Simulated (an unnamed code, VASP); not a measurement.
## ZnS in VASP and in the unnamed code

```
CELL_PARAMETERS angstrom
3.82270 0.00000 0.00000
-1.91135 3.31056 0.00000
0.00000 0.00000 12.52000
ATOMIC_POSITIONS crystal
Zn 0.94313 0.99862 0.99479
Zn 0.15485 0.20737 0.51805
Zn 0.27839 0.55155 0.25712
Zn 0.75504 0.33905 0.73706
S 0.02437 0.94219 0.17829
S 0.87039 0.01262 0.69176
S 0.33687 0.61130 0.41000
S 0.63696 0.33730 0.96292
```

Change from the starting cell: all atoms moved at random (sigma 0.3 Å a component).

Alike in both runs: task single point; functional r2SCAN; k mesh 6 × 6 × 2; occupations gaussian, width 0.05 eV; no spin polarisation.

|  | VASP | unnamed code |
| --- | --- | --- |
| version | VASP 6.6.1 | unnamed code |
| potentials or method | VASP PAW PBE potentials, release 64 (Zn, S) | scalar-relativistic, plane waves, PAW |
| plane-wave cutoff (eV) | 520 | 500 |
| valence electrons in the cell | 72 | 72 |

|  | VASP | unnamed code | unnamed code less VASP |
| --- | --- | --- | --- |
| gap on the k mesh at the Fermi level (eV) | 0.38 | 0.40 | +0.021 |
| least direct gap on the mesh (eV) | 0.48 | 0.50 | +0.019 |
| pressure (GPa) | 20.0 | 19.1 | -0.85 |
| traceless stress, the component that is largest in VASP (GPa) | -17.64 | -16.74 | +0.898 |
| rms of the force components (eV/Å) | 7.688 | 7.355 | -0.3332 |

VASP's potentials were made for PBE, not for r2SCAN. Atom by atom the forces differ by 0.340 eV/Å (rms over components). With one functional, cell and mesh, what is left measures potentials, basis and numerics.

Time and hardware:

|  | VASP | unnamed code |
| --- | --- | --- |
| wall time | not given | 15 s |
| run on | 1 core | 2 threads |
| processor | virtual AMD Turin | Intel Xeon 6975P-C (Granite Rapids) |
| launch command | `mpirun -np 1 vasp_std > vasp.out` | `dft run input.yaml --threads 2 --pin off --max-ram 5120MiB --backend cpu --events-out ev --progress --plain --runs-dir out` |

Each run was timed once on a host shared with other jobs, which can slow it. A time includes anything else that the run computed. The unnamed code was a development build.
